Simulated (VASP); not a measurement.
# Mn3Sb: single point with PBEsol

Mn3Sb:

```
Mn Sb
1.0
     0.00000    5.98824    5.98824
     2.99412    0.00000    2.99412
     2.99412    2.99412    0.00000
Mn Sb
6 2
Direct
  0.37500 0.75000 0.75000
  0.12500 0.25000 0.25000
  0.00000 0.00000 0.00000
  0.87500 0.75000 0.75000
  0.62500 0.25000 0.25000
  0.50000 0.00000 0.00000
  0.25000 0.50000 0.50000
  0.75000 0.50000 0.50000
```

```yaml
Program: VASP 6.6.1
Task: single point
Functional: PBEsol
Potentials_or_basis: VASP PAW PBE potentials, release 64 (Mn_pv, Sb)
Cutoff: 520 eV
k_mesh: 3 × 6 × 6
Occupations: fermi-dirac, width 0.1 eV
Spin: no spin polarisation
```

| Item | Value |
| --- | --- |
| Pressure | -14.2 GPa |
| Band gap on the k mesh | zero (bands 44 and 45 overlap by 0.32 eV) |

Levels at points of the mesh, in eV from the Fermi level:
```
           k point  band 41  band 42  band 43  band 44  band 45  band 46  band 47  band 48
(0.00, 0.00, 0.00)     0.14     0.14     0.17     0.17     0.29     0.29     0.34     0.34
(0.00, 0.50, 0.00)    -0.84    -0.84    -0.10    -0.03     0.17     0.17     0.20     0.29
```

It took 63 s on 1 thread of Intel(R) Xeon(R) 6975P-C (Granite Rapids), with other jobs on the host, peak memory 0.27 GiB.

Caveat: the cell stands under tension; the PAW data sets were made with another functional, which shifts forces and pressure a little; spin-orbit coupling is left out, which moves the levels of the heavy elements; the run has no spin polarisation. Spin polarisation is off, so any magnetic state and its effect on volume and gap are missing.
